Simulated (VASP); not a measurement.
# SiC (P6_3mc) in VASP: notebook

SiC is run at these levels: PBE; tasks: single point.

All numbers are computed with VASP 6.6.1; they aren't measurements. Logs are shortened: lines on timing, memory, paths and dates and some standing lists are left out, and cuts for length are marked.

## (1) The cell of the first run

Symmetry: P6_3mc, No. 186, hexagonal system. The conventional cell has a = 3.056 Å, b = 3.056 Å, c = 5.115 Å, α = 90.00°, β = 90.00°, γ = 120.00°. Si (site symmetry 3m) has 4 C at 1.86 to 1.97 Å within 2.5 Å. Within 2.5 Å of C (site symmetry 3m) lie 4 Si at 1.86 to 1.97 Å.

## (2) Single point, PBE

Contents of INCAR:

```
ALGO = Normal
EDIFF = 1E-6
ENCUT = 600
GGA = PE
GGA_COMPAT = F
ISIF = 2
ISMEAR = 0
LASPH = T
LCHARG = T
LELF = T
LREAL = F
LVHAR = T
LWAVE = F
NBANDS = 16
NELM = 120
PREC = Accurate
SIGMA = 0.02
```

Contents of KPOINTS:

```
k-points
0
Gamma
  7 7 4
```

Contents of POSCAR:

```
SiC
1.0
    3.0557625720      0.0000000000      0.0000000000
   -1.5278812860      2.6463680133      0.0000000000
    0.0000000000      0.0000000000      5.1150842824
Si C
2 2
Direct
    0.3333333333      0.6666666667      0.0000000000
    0.6666666667      0.3333333333      0.5000000000
    0.3333333333      0.6666666667      0.3850000000
    0.6666666667      0.3333333333      0.8850000000
```

Potentials or basis: VASP PAW PBE potentials, release 64 (Si, C).

Started as:

```sh
$ cat potpaw_PBE.64/Si/POTCAR potpaw_PBE.64/C/POTCAR > POTCAR
$ mpirun -np 1 vasp_std > vasp.out
```

OUTCAR:

```text
EDIFF = 1E-6
   ENCUT = 600
   GGA = PE
   ISIF = 2
   ISMEAR = 0
   LASPH = T
   LREAL = F
   NELM = 120
   PREC = Accurate

 ion  position               nearest neighbor table
   1  0.333  0.667  0.000-   4 1.86   4 1.86   4 1.86   3 1.97   2 3.11   2 3.11   2 3.11   2 3.11
                             2 3.11   2 3.11
   2  0.667  0.333  0.500-   3 1.86   3 1.86   3 1.86   4 1.97   1 3.11   1 3.11   1 3.11   1 3.11
                             1 3.11   1 3.11
   3  0.333  0.667  0.385-   2 1.86   2 1.86   2 1.86   1 1.97
   4  0.667  0.333  0.885-   1 1.86   1 1.86   1 1.86   2 1.97

  LATTYP: Found a hexagonal cell.
 ALAT       =     3.0557625720
 C/A-ratio  =     1.6739141742

  Lattice vectors:

 A1 = (   3.0557625720,   0.0000000000,   0.0000000000)
 A2 = (  -1.5278812860,   2.6463680133,   0.0000000000)
 A3 = (   0.0000000000,   0.0000000000,   5.1150842824)

Analysis of symmetry for initial positions (statically):
=====================================================================
 Subroutine PRICEL returns:
 Original cell was already a primitive cell.

 Routine SETGRP: Setting up the symmetry group for a
 hexagonal supercell.

 Subroutine GETGRP returns: Found 12 space group operations
 (whereof  6 operations were pure point group operations)
 out of a pool of 24 trial point group operations.

The static configuration has the point symmetry C_3v.
 The point group associated with its full space group is C_6v.

Analysis of symmetry for dynamics (positions and initial velocities):
=====================================================================
 Subroutine PRICEL returns:
 Original cell was already a primitive cell.

 Routine SETGRP: Setting up the symmetry group for a
 hexagonal supercell.

 Subroutine GETGRP returns: Found 12 space group operations
 (whereof  6 operations were pure point group operations)
 out of a pool of 24 trial point group operations.

The dynamic configuration has the point symmetry C_3v.
 The point group associated with its full space group is C_6v.

 Subroutine INISYM returns: Found 12 space group operations
 (whereof  6 operations are pure point group operations),
 and found     1 'primitive' translations

----------------------------------------------------------------------------------------

                                     Primitive cell

  volume of cell :      41.3640

  direct lattice vectors                    reciprocal lattice vectors
     3.055762572  0.000000000  0.000000000     0.327250556  0.188938197  0.000000000
    -1.527881286  2.646368013  0.000000000     0.000000000  0.377876393  0.000000000
     0.000000000  0.000000000  5.115084282     0.000000000  0.000000000  0.195500200

  length of vectors
     3.055762572  3.055762570  5.115084282     0.377876393  0.377876393  0.195500200

  position of ions in fractional coordinates (direct lattice)
     0.333333333  0.666666667  0.000000000
     0.666666667  0.333333333  0.500000000
     0.333333333  0.666666667  0.385000000
     0.666666667  0.333333333  0.885000000

  ion indices of the primitive-cell ions
   primitive index   ion index
                 1           1
                 2           2
                 3           3
                 4           4

----------------------------------------------------------------------------------------

 KPOINTS: k-points

Automatic generation of k-mesh.
 Grid dimensions read from file:
 generate k-points for:    7    7    4

 Generating k-lattice:

  Cartesian coordinates                     Fractional coordinates (reciprocal lattice)
     0.046750079  0.026991171  0.000000000     0.142857143  0.000000000  0.000000000
     0.000000000  0.053982342  0.000000000     0.000000000  0.142857143  0.000000000
     0.000000000  0.000000000  0.048875050     0.000000000  0.000000000  0.250000000

  Length of vectors
     0.053982342  0.053982342  0.048875050

  Shift w.r.t. Gamma in fractional coordinates (k-lattice)
     0.000000000  0.000000000  0.000000000

 Subroutine IBZKPT returns following result:
 ===========================================

 Found     24 irreducible k-points:

 Following reciprocal coordinates:
            Coordinates               Weight
  0.000000  0.000000  0.000000      1.000000
  0.142857  0.000000  0.000000      6.000000
  0.285714 -0.000000  0.000000      6.000000
  0.428571 -0.000000  0.000000      6.000000
  0.142857  0.142857  0.000000      6.000000
  0.285714  0.142857  0.000000     12.000000
[... 16 lines left out ...]
  0.428571  0.142857  0.500000      6.000000
  0.285714  0.285714  0.500000      6.000000
   k-points           NKPTS =     24   k-points in BZ     NKDIM =     24   number of bands    NBANDS=     16
   number of dos      NEDOS =    301   number of ions     NIONS =      4
   total plane-waves  NPLWV =  24192
   dimension x,y,z NGX =    24 NGY =   24 NGZ =   42
   dimension x,y,z NGXF=    48 NGYF=   48 NGZF=   84
   ions per type =               2   2
   NGX,Y,Z   is equivalent  to a cutoff of  13.06, 13.06, 13.65 a.u.
   NGXF,Y,Z  is equivalent  to a cutoff of  26.11, 26.11, 27.30 a.u.
 SYSTEM =  unknown system
   PREC   = accura    normal or accurate (medium, high low for compatibility)
   ISTART =      0    job   : 0-new  1-cont  2-samecut
   ICHARG =      2    charge: 1-file 2-atom 10-const
   ISPIN  =      1    spin polarized calculation?
   LNONCOLLINEAR =      F non collinear calculations
   LSORBIT =      F    spin-orbit coupling
   LASPH  =      T    aspherical Exc in radial PAW
   ENCUT  =  600.0 eV  44.10 Ry    6.64 a.u.   6.10  6.10 10.22*2*pi/ulx,y,z
   NELM   =    120;   NELMIN=  2; NELMDL= -5     # of ELM steps
   EDIFF  = 0.1E-05   stopping-criterion for ELM
   LREAL  =      F    real-space projection
   EDIFFG = 0.1E-04   stopping-criterion for IOM
   NSW    =      0    number of steps for IOM
   IBRION =     -1    ionic relax: 0-MD 1-quasi-New 2-CG
   NFREE  =      0    steps in history (QN), initial steepest desc. (CG)
   ISIF   =      2    stress and relaxation
   ISYM   =      2    0-nonsym 1-usesym 2-fastsym
   POTIM  = 0.5000    time-step for ionic-motion
   TEBEG  =    0.0;   TEEND  =   0.0 temperature during run
   PSTRESS=    0.0 pullay stress
   NELECT =      16.0000    total number of electrons
   NUPDOWN=      -1.0000    fix difference up-down
   EMIN   =  10.00;   EMAX   =-10.00  energy-range for DOS
   EFERMI =   0.00;   METHOD = LEGACY
   ISMEAR =     0;   SIGMA  =   0.02  broadening in eV -4-tet -1-fermi 0-gaus
   EFERMI_NEDOS =   21; number of points for ismear=-14 and -15
   IALGO  =     38    algorithm
   IMIX   =      4    mixing-type and parameters
     AMIX     =   0.40;   BMIX     =  1.00
     AMIX_MAG =   1.60;   BMIX_MAG =  1.00
  volume/ion in A,a.u.               =      10.34        69.78
  Fermi-wavevector in a.u.,A,eV,Ry     =   1.192817  2.254098 19.358549  1.422813
  Thomas-Fermi vector in A             =   2.328847
   LORBIT       =      0    0 simple, 1 ext, 2 COOP (PROOUT), +10 PAW based schemes
   GGA     = PE    functional components
   LHFCALC =     F    Hartree Fock is set to
   AEXX    =    0.0000 exact exchange contribution
   IVDW    =     0    specifies the selected vdW correction
   LEPSILON=     F    determine dielectric tensor
   LRPA    =     F    only Hartree local field effects (RPA)
 non-spin polarized calculation
 Gauss-broadening in eV      SIGMA  =   0.02
  energy-cutoff  :      600.00
  volume of cell :       41.36
 maximum number of plane-waves:      1398
   NGX = 13   NGY = 13   NGZ = 21

 number of electron      15.9999998 magnetization

 Free energy of the ion-electron system (eV)
  ---------------------------------------------------
  ext. energy  EPLUGINS =         0.00000000
  ---------------------------------------------------
  free energy    TOTEN  =       -30.03343466 eV

  energy without entropy =      -30.03343466  energy(sigma->0) =      -30.03343466

 E-fermi :   8.4517     XC(G=0): -11.3483

 val. band max:        8.3195066318   @ k =   0.0000   0.0000   0.0000
 cond. band min:      11.0036336706   @ k =   0.2857   0.2857   0.0000
 fundamental gap:      2.6841270388
 Fermi energy:         8.4516856944

 k-point     1 :       0.0000    0.0000    0.0000
  band No.  band energies     occupation
      1      -7.3208      2.00000
      2      -3.9849      2.00000
      3      -0.3061      2.00000
      4       6.9641      2.00000
      5       6.9641      2.00000
      6       8.1472      2.00000
[... 8 lines left out ...]
     15      17.1560      0.00000
     16      19.6811      0.00000

 k-point     2 :       0.1429    0.0000    0.0000
  band No.  band energies     occupation
      1      -6.9620      2.00000
      2      -3.6746      2.00000
      3       0.0271      2.00000
      4       5.2605      2.00000
      5       6.4278      2.00000
      6       6.9219      2.00000
[... 8 lines left out ...]
     15      17.9608      0.00000
     16      17.9762      0.00000

 k-point     3 :       0.2857   -0.0000    0.0000
  band No.  band energies     occupation
      1      -5.9180      2.00000
      2      -2.8391      2.00000
      3       0.8712      2.00000
      4       2.5267      2.00000
      5       4.5218      2.00000
      6       5.5619      2.00000
[... 8 lines left out ...]
     15      18.5721      0.00000
     16      19.6837      0.00000

 k-point     4 :       0.4286   -0.0000    0.0000
  band No.  band energies     occupation
      1      -4.3951      2.00000
      2      -2.2969      2.00000
      3       0.3182      2.00000
      4       2.2197      2.00000
      5       2.6915      2.00000
      6       5.0304      2.00000
[... 8 lines left out ...]
     15      18.7297      0.00000
     16      20.4950      0.00000

 k-point     5 :       0.1429    0.1429    0.0000
  band No.  band energies     occupation
      1      -6.2590      2.00000
      2      -3.0948      2.00000
      3       0.6435      2.00000
      4       3.5628      2.00000
      5       4.7276      2.00000
      6       5.8682      2.00000
[... 8 lines left out ...]
     15      18.4771      0.00000
     16      18.9719      0.00000

 k-point     6 :       0.2857    0.1429    0.0000
  band No.  band energies     occupation
      1      -4.9378      2.00000
      2      -2.2601      2.00000
      3       0.9382      2.00000
      4       2.3278      2.00000
      5       3.1455      2.00000
      6       4.2029      2.00000
[... 8 lines left out ...]
     15      18.5746      0.00000
     16      19.8444      0.00000
[... 267 lines left out ...]
 k-point    21 :       0.1429    0.1429    0.5000
  band No.  band energies     occupation
      1      -5.1468      2.00000
      2      -5.1468      2.00000
      3       3.4713      2.00000
      4       3.4713      2.00000
      5       5.3093      2.00000
      6       5.3093      2.00000
[... 8 lines left out ...]
     15      18.6119      0.00000
     16      18.6119      0.00000

 k-point    22 :       0.2857    0.1429    0.5000
  band No.  band energies     occupation
      1      -3.9076      2.00000
      2      -3.9076      2.00000
      3       1.5417      2.00000
      4       1.5417      2.00000
      5       4.6758      2.00000
      6       4.6758      2.00000
[... 8 lines left out ...]
     15      19.3054      0.00000
     16      19.3054      0.00000

 k-point    23 :       0.4286    0.1429    0.5000
  band No.  band energies     occupation
      1      -2.9130      2.00000
      2      -2.9130      2.00000
      3       0.1495      2.00000
      4       0.1495      2.00000
      5       4.3044      2.00000
      6       4.3044      2.00000
[... 8 lines left out ...]
     15      20.9326      0.00000
     16      20.9326      0.00000

 k-point    24 :       0.2857    0.2857    0.5000
  band No.  band energies     occupation
      1      -2.7702      2.00000
      2      -2.7702      2.00000
      3       0.6707      2.00000
      4       0.6707      2.00000
      5       2.9423      2.00000
      6       2.9423      2.00000
[... 8 lines left out ...]
     15      19.2282      0.00000
     16      19.2282      0.00000

------------------------ aborting loop because EDIFF is reached ----------------------------------------

  FORCE on cell =-STRESS in cart. coord.  units (eV):
  Direction    XX          YY          ZZ          XY          YZ          ZX
  --------------------------------------------------------------------------------------
  -------------------------------------------------------------------------------------
  Total        2.3495973      2.3495973     -1.5270096      0.0000000     -0.0000000      0.0000000
  in kB       91.0083781     91.0083780    -59.1465911      0.0000000     -0.0000000      0.0000000
  external PRESSURE =      40.9567217 kB  Pullay stress =       0.0000000 kB

 VOLUME and BASIS-vectors are now :
 -----------------------------------------------------------------------------
  energy-cutoff  :      600.00
  volume of cell :       41.36
      direct lattice vectors                 reciprocal lattice vectors
     3.055762572  0.000000000  0.000000000     0.327250556  0.188938197  0.000000000
    -1.527881286  2.646368013  0.000000000     0.000000000  0.377876393  0.000000000
     0.000000000  0.000000000  5.115084282     0.000000000  0.000000000  0.195500200

 POSITION                                       TOTAL-FORCE (eV/Angst)
 -----------------------------------------------------------------------------------
     -0.00000      1.76425      0.00000         0.000000      0.000000      0.880352
      1.52788      0.88212      2.55754        -0.000000     -0.000000      0.880352
     -0.00000      1.76425      1.96931        -0.000000     -0.000000     -0.880352
      1.52788      0.88212      4.52685         0.000000      0.000000     -0.880352
 -----------------------------------------------------------------------------------
    total drift:                               -0.000000      0.000000     -0.000066

  FREE ENERGIE OF THE ION-ELECTRON SYSTEM (eV)
  ---------------------------------------------------
  free  energy   TOTEN  =       -30.0334346582 eV

  energy  without entropy=      -30.0334346582  energy(sigma->0) =      -30.03343466
```

It used 20 s of CPU time on 1 thread of Intel Xeon 8481C, on a shared host.

What came out:

```
Free energy            : -30.0334 eV
Pressure               : 4.1 GPa
Largest force          : 0.880 eV/Å
Band gap on the k mesh : 2.68 eV (least direct gap 4.32 eV)
```

Forces in eV/Å, atoms in the order of the input:
```
Si   0.000  0.000  0.880
Si   0.000  0.000  0.880
C    0.000  0.000 -0.880
C    0.000  0.000 -0.880
```

Caveat: the stress differs along the axes, from -6 to 9 GPa.

## (3) Single point, PBE

Contents of INCAR:

```
  PREC = Accurate
  ENCUT = 600
  EDIFF = 1E-6
  ISMEAR = 0
  SIGMA = 0.02
  LREAL = False
  LASPH = True
  NELM = 120
  ALGO = Normal
  ISIF = 2
  LWAVE = False
  LCHARG = True
  GGA = PE
  LELF = True
  LVHAR = True
  NBANDS = 16
  GGA_COMPAT = False
```

Contents of KPOINTS:

```
regular mesh
0
Gamma
  7 7 4
```

Contents of POSCAR:

```
SiC
1.0
    3.0967844143      0.0000000000      0.0000000000
   -1.5483922071      2.6818939707      0.0000000000
    0.0000000000      0.0000000000      4.9804669599
Si C
2 2
Direct
    0.3333333333      0.6666666667      0.0000000000
    0.6666666667      0.3333333333      0.5000000000
    0.3333333333      0.6666666667      0.3850000000
    0.6666666667      0.3333333333      0.8850000000
```

Potentials or basis: VASP PAW PBE potentials, release 64 (Si, C).

Started as:

```sh
$ cat potpaw_PBE.64/Si/POTCAR potpaw_PBE.64/C/POTCAR > POTCAR
$ mpirun -np 1 vasp_std > vasp.out
```

Run time: 19 s. Hardware: 1 thread of Intel Xeon (Emerald Rapids), shared host; peak memory 0.17 GiB.

Results (log left out):

| Property | Result |
| --- | --- |
| Free energy | -30.0662 eV |
| Pressure | 3.1 GPa |
| Largest force | 0.579 eV/Å |
| Band gap on the k mesh | 2.47 eV (least direct gap 3.94 eV) |

Forces in eV/Å, atoms in the order of the input:
```
Si   0.000  0.000  0.579
Si   0.000  0.000  0.579
C    0.000  0.000 -0.579
C    0.000  0.000 -0.579
```

Stress tensor (GPa, compression positive):
```
1.22 0.00 0.00
0.00 1.22 0.00
0.00 0.00 6.93
```

Levels at points of the mesh, in eV from the valence-band top:
```
           k point  band 6  band 7  band 8  band 9  band 10  band 11
(0.00, 0.00, 0.00)   -0.36   -0.36    0.00    4.22     6.21     6.26
(0.00, 0.00, 0.50)   -1.11   -1.11   -1.11    5.40     5.40     6.95
```

Caveat: the stress differs along the axes, from 1 to 7 GPa. A k mesh can miss the band edges.

## (4) Single point, PBE

Changes to INCAR since step 3:

```diff
@@ -11,6 +11,4 @@
   LWAVE = False
-  LCHARG = True
+  LCHARG = False
   GGA = PE
-  LELF = True
-  LVHAR = True
   NBANDS = 16
```

Contents of KPOINTS:

```
Automatic mesh
0
Gamma
  7 7 4
```

Contents of POSCAR:

```
SiC
1.0
    3.0760000000      0.0000000000      0.0000000000
   -1.5380000000      2.6638941400      0.0000000000
    0.0000000000      0.0000000000      5.0480000000
Si C
2 2
Direct
    0.3333333333      0.6666666667      0.0000000000
    0.6666666667      0.3333333333      0.5000000000
    0.3333333333      0.6666666667      0.3850000000
    0.6666666667      0.3333333333      0.8850000000
```

Started as:

```sh
$ cat potpaw_PBE.64/Si/POTCAR potpaw_PBE.64/C/POTCAR > POTCAR
$ mpirun -np 1 vasp_std > vasp.out
```

Run time: 12 s. Hardware: 1 thread of Intel Xeon (Emerald Rapids), shared host; peak memory 0.17 GiB.

Results (log left out):

- Free energy: -30.0674 eV
- Pressure: 3.5 GPa
- Largest force: 0.749 eV/Å
- Band gap on the k mesh: 2.63 eV (least direct gap 4.13 eV)

Forces on the atoms (eV/Å):
```
Si   0.000  0.000  0.749
Si   0.000  0.000  0.749
C    0.000  0.000 -0.749
C    0.000  0.000 -0.749
```

Stress tensor (GPa, compression positive):
```
5.13 0.00 0.00
0.00 5.13 0.00
0.00 0.00 0.23
```

Levels at points of the mesh, in eV from the valence-band top:
```csv
k point,band 4,band 5,band 6,band 7,band 8,band 9,band 10,band 11,band 12,band 13
"(0.00, 0.00, 0.00)",-1.56,-1.56,-0.28,-0.28,0.00,4.62,6.03,6.51,6.51,7.55
"(0.00, 0.00, 0.50)",-4.46,-0.97,-0.97,-0.97,-0.97,5.71,5.71,7.17,7.17,7.17
```

Caveat: the cell stands under pressure. A k mesh can miss the band edges.

## (5) The runs side by side

```csv
cell,gap on the mesh (eV),pressure (GPa),largest force (eV/Å)
"a = 3.056, b = 3.056, c = 5.115 Å, angles 90.0, 90.0, 120.0°, 4 atoms",2.68,4.1,0.88
"a = 3.097, b = 3.097, c = 4.980 Å, angles 90.0, 90.0, 120.0°, 4 atoms",2.47,3.1,0.58
"a = 3.076, b = 3.076, c = 5.048 Å, angles 90.0, 90.0, 120.0°, 4 atoms",2.63,3.5,0.75
```

Alike in all rows: task single point; level PBE; potentials or basis VASP PAW PBE potentials, release 64 (Si, C); no spin polarisation; k mesh 7 × 7 × 4; cutoff (eV) 600; smearing gaussian 0.02 eV.

Caveats: the stress differs along the axes, from -6 to 9 GPa (at least some runs); the stress differs along the axes, from 1 to 7 GPa (at least some runs); the cell stands under pressure (at least some runs).

Absolute energies hang on the potentials; compare differences alone.
